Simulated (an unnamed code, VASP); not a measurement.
## Two plane-wave programs on MgO

The input POSCAR:

```
MgO
1.0
    3.2406520488      0.0000000000      0.0000000000
   -1.6203260244      2.8064869990      0.0000000000
    0.0000000000      0.0000000000     10.3709734939
Mg O
4 4
Direct
    0.0000000000      0.0000000000     -0.0021828373
    0.3333333333      0.6666666667      0.2491746314
    0.0000000000      0.0000000000      0.4978171627
    0.6666666667      0.3333333333      0.7491746314
    0.0000000000      0.0000000000      0.1891813157
    0.3333333333      0.6666666667      0.4388268903
    0.0000000000      0.0000000000      0.6891813157
    0.6666666667      0.3333333333      0.9388268903
```

Contents of INCAR.step1:

```
SYSTEM = MgO
  PREC = Accurate
  ENCUT = 660
  ISMEAR = -1
  SIGMA = 0.03
  LREAL = .FALSE.
  LASPH = .TRUE.
  NELM = 120
  NBANDS = 26
  GGA = PE
  ALGO = Normal
  EDIFF = 1E-5
  LWAVE = .TRUE.
  LCHARG = .FALSE.
  GGA_COMPAT = .FALSE.
```

Contents of INCAR.step2:

```
SYSTEM = MgO
  PREC = Accurate
  ENCUT = 660
  EDIFF = 1E-6
  ISMEAR = -1
  SIGMA = 0.03
  LREAL = .FALSE.
  LASPH = .TRUE.
  NELM = 120
  ALGO = Normal
  ISIF = 2
  LWAVE = .FALSE.
  LCHARG = .FALSE.
  METAGGA = R2SCAN
  LMIXTAU = .TRUE.
  LUSE_VDW = .TRUE.
  IVDW_NL = 2
  BPARAM = 11.95
  CPARAM = 0.0093
  NBANDS = 26
  ISTART = 1
  GGA_COMPAT = .FALSE.
```

The input KPOINTS:

```
regular mesh
0
G
  12 12 4
  0 0 0
```

Input for the unnamed code:

```yaml
crystal:
  lattice:
    - [3.2406520488, 0.0, 0.0]
    - [-1.6203260244, 2.806486999, 0.0]
    - [0.0, 0.0, 10.3709734939]
  atoms:
    - { symbol: Mg, position: [0.0, 0.0, -0.0021828373] }
    - { symbol: Mg, position: [0.3333333333, 0.6666666667, 0.2491746314] }
    - { symbol: Mg, position: [0.0, 0.0, 0.4978171627] }
    - { symbol: Mg, position: [0.6666666667, 0.3333333333, 0.7491746314] }
    - { symbol: O, position: [0.0, 0.0, 0.1891813157] }
    - { symbol: O, position: [0.3333333333, 0.6666666667, 0.4388268903] }
    - { symbol: O, position: [0.0, 0.0, 0.6891813157] }
    - { symbol: O, position: [0.6666666667, 0.3333333333, 0.9388268903] }
kpoints:
  mp_grid: { grid: [12, 12, 4] }
  band_path:
    path:
      - [0.0, 0.0, 0.0]
      - [0.5, 0.0, 0.0]
      - [0.3333333333, 0.3333333333, 0.0]
      - [0.0, 0.0, 0.5]
      - [0.5, 0.0, 0.5]
      - [0.3333333333, 0.3333333333, 0.5]
    npoints: 1
hamiltonian:
  xc: r2scan
  dispersion: rvv10
scf:
  occupations: { method: fermi_dirac, width: 0.03 }
  n_extra_bands: 6
output:
  forces: true
  stress: true
  eigenvalues: true
```

Alike in both runs: task single point; functional r2SCAN; dispersion rVV10; k mesh 12 × 12 × 4; occupations fermi-dirac, width 0.03 eV; no spin polarisation.

|  | VASP | unnamed code |
| --- | --- | --- |
| version | VASP 6.6.1 | unnamed code |
| potentials or method | VASP PAW PBE potentials, release 64 (Mg, O) | plane waves, PAW |
| plane-wave cutoff (eV) | 660 | 500 |
| valence electrons in the cell | 32 | 64 |

|  | VASP | unnamed code | unnamed code less VASP |
| --- | --- | --- | --- |
| gap on the k mesh at the Fermi level (eV) | 4.27 | 4.28 | +0.013 |
| pressure (GPa) | -0.7 | 0.0 | +0.72 |

VASP's potentials were made for PBE, not for r2SCAN. VASP's potentials hold 32 valence electrons a cell and the unnamed code's 64, so a difference there can come from the potentials and not from the codes.

Cost of the runs:

|  | unnamed code | VASP |
| --- | --- | --- |
| wall time | 21 s | not given |
| run on | 2 threads | 1 core |
| processor | AMD EPYC 7R13 (Zen 3) | virtual AMD Turin |
| launch command | `dft run input.yaml --threads 2 --pin off --max-ram 29491MiB --backend cpu --events-out ev --progress --plain --runs-dir out` | `mpirun -np 1 vasp_std > vasp.out` |

Each time is that of a single run on a host shared with other jobs, which can slow it. A time includes anything else that the run computed. The unnamed code was a development build. These times show the scale of the cost.
